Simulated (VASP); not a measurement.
Set up this calculation in VASP 6.6.1, as the native input.

```
Task                   : single point
Functional             : PBE
Potentials or basis    : VASP PAW PBE potentials, release 64 (Fe, B)
Cutoff                 : 520 eV
k mesh                 : 22 × 22 × 22
Occupations            : gaussian, width 0.1 eV
Spin                   : no spin polarisation
Dipole correction      : no
Further INCAR settings : ALGO = Normal; EDIFF = 1e-07; NBANDS = 16
```

The structure of FeB3 lies in POSCAR:

```
FeB3
1.0
   -1.4610009055      1.4610009055      3.1642851380
    1.4610009055     -1.4610009055      3.1642851380
    1.4610009055      1.4610009055     -3.1642851380
Fe B
1 3
Direct
    0.0000000000      0.0000000000      0.0000000000
    0.5000000000      0.5000000000      0.0000000000
    0.2500000000      0.7500000000      0.5000000000
    0.7500000000      0.2500000000      0.5000000000
```

One way to write it, as run:

INCAR

```
SYSTEM = FeB3
ALGO = Normal
EDIFF = 1E-7
ENCUT = 520
GGA = PE
ISIF = 2
ISMEAR = 0
LASPH = .TRUE.
LCHARG = .FALSE.
LREAL = .FALSE.
LWAVE = .FALSE.
NBANDS = 16
NELM = 80
PREC = Accurate
SIGMA = 0.1
```

KPOINTS

```
k-points
0
G
  22 22 22
  0 0 0
```

Potentials or basis: VASP PAW PBE potentials, release 64 (Fe, B).

Run with:

```console
$ cat potpaw_PBE.64/Fe/POTCAR potpaw_PBE.64/B/POTCAR > POTCAR
$ mpirun -np 1 vasp_std > vasp.out
```

It gave:

The pressure is 0.7 GPa. The band gap on the k mesh is zero (an odd number of electrons rules out a gap without spin polarisation).

Caveat: the run has no spin polarisation.

Run time: 11 min on 1 thread of Intel Xeon 8259CL, on a shared host, peak memory 0.46 GiB.
